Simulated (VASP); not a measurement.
Here is a VASP 6.6.1 calculation.

Contents of INCAR:

```
SYSTEM = NaLiSi
PREC = Accurate
ENCUT = 650
EDIFF = 1E-6
ISMEAR = 1
SIGMA = 0.0303
LREAL = .FALSE.
LASPH = .TRUE.
NELM = 120
ALGO = Normal
ISIF = 2
LWAVE = .FALSE.
LCHARG = .FALSE.
NBANDS = 14
GGA_COMPAT = .FALSE.
```

Contents of KPOINTS:

```
Automatic mesh
0
Gamma
  5 5 5
  0 0.5 0
```

POSCAR

```
NaLiSi
1.0
   -0.0158440000      3.1757450000      3.1958780000
    3.1318580000     -0.0040900000      3.1841240000
    3.1402840000      3.1724170000     -0.0125170000
Na Li Si
1 1 1
Direct
    0.9985110000      0.9965120000      0.9906750000
    0.4916530000      0.5156950000      0.5022600000
    0.2334810000      0.2697170000      0.2241660000
```

Potentials or basis: VASP PAW LDA potentials, release 64 (Na_pv, Li_sv, Si).

Command:

```bash
$ cat potpaw_LDA.64/Na_pv/POTCAR potpaw_LDA.64/Li_sv/POTCAR potpaw_LDA.64/Si/POTCAR > POTCAR
$ mpirun -np 1 vasp_std > vasp.out
```

(1) Predict the pressure.

(2) Estimate the largest force.

## Answers

(1) 2.1 GPa.

(2) 0.383 eV/Å.

Time and hardware: the LDA single point behind this (3 atoms in its input) needed 67 s of wall time on one MPI rank of Intel Xeon 8481C. The host was shared, so the time is rough.
